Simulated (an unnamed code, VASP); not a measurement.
PtCl in VASP and in the unnamed code

```
CELL_PARAMETERS angstrom
0.00000 2.62766 2.62766
2.62766 0.00000 2.62766
2.62766 2.62766 0.00000
ATOMIC_POSITIONS crystal
Pt 0.00000 0.00000 0.00000
Cl 0.50000 0.50000 0.50000
```

Alike in both runs: functional PBE; k mesh 5 × 5 × 5; occupations gaussian, width 0.2144 eV; no spin polarisation.

The unnamed code relaxed the structure, and its values are those at the end. VASP's run is a single point on that final structure, the one shown.

|  | VASP | unnamed code |
| --- | --- | --- |
| version | VASP 6.6.1 | unnamed code |
| potentials or method | VASP PAW PBE potentials, release 64 (Pt, Cl), cutoff 500 eV | PAW plane waves |
| valence electrons in the cell | 17 | 25 |

```tsv
	VASP	unnamed code	unnamed code less VASP
gap on the k mesh at the Fermi level (eV)	none	none	-
pressure (GPa)	0.0	0.0	+0.02
```

A gap of «none» marks a metal or a gap that the smearing closes. VASP's potentials hold 17 valence electrons a cell and the unnamed code's 25, so a difference there can come from the potentials and not from the codes.

The k mesh is coarse, so the values compare programs but aren't converged. Spin-orbit coupling is off throughout.

How long it took:

- unnamed code: 5.1 s of wall time on 1 thread of an Arm Neoverse V2, started by `dft run input.yaml --threads 1 --pin off --max-ram 2560MiB --backend cpu --events-out ev --progress --plain --runs-dir out`.

Each time is that of a single run on a host shared with other jobs, which can slow it. The unnamed code's time covers its whole relaxation, of 7 steps. The unnamed code was a development build.
